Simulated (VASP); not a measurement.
A run of VASP 6.6.1:

The input INCAR:

```
PREC = Accurate ; ENCUT = 600
EDIFF = 1E-6 ; ISMEAR = -1
SIGMA = 0.05 ; LREAL = False
LASPH = True ; NELM = 200
ALGO = Normal ; ISIF = 2
LWAVE = False ; LCHARG = True
ISPIN = 2 ; MAGMOM = 0 0 1.5
LORBIT = 11 ; LMAXMIX = 4
GGA = PE ; LELF = True
LVHAR = True ; NBANDS = 20
GGA_COMPAT = False
```

File KPOINTS:

```
regular mesh
0
Gamma
  6 6 6
```

Contents of POSCAR:

```
Si2Ni
1.0
    0.0000000000      2.7244558965      2.7244558965
    2.7244558965      0.0000000000      2.7244558965
    2.7244558965      2.7244558965      0.0000000000
Si Ni
2 1
Direct
    0.2500000000      0.2500000000      0.2500000000
    0.7500000000      0.7500000000      0.7500000000
    0.0000000000      0.0000000000      0.0000000000
```

Potentials or basis: VASP PAW PBE potentials, release 64 (Si, Ni).

Run with:

```bash
$ cat potpaw_PBE.64/Si/POTCAR potpaw_PBE.64/Ni/POTCAR > POTCAR
$ mpirun -np 1 vasp_std > vasp.out
```

Hardware: 1 thread of Intel(R) Xeon(R) Processor (Emerald Rapids), with other jobs on the host.

Question: How long does it take, and how much memory?

Answer: It took 44 s on 1 thread of Intel(R) Xeon(R) Processor (Emerald Rapids), with other jobs on the host, peak memory 0.2 GiB. Counts: scf iterations 15, k points 16.
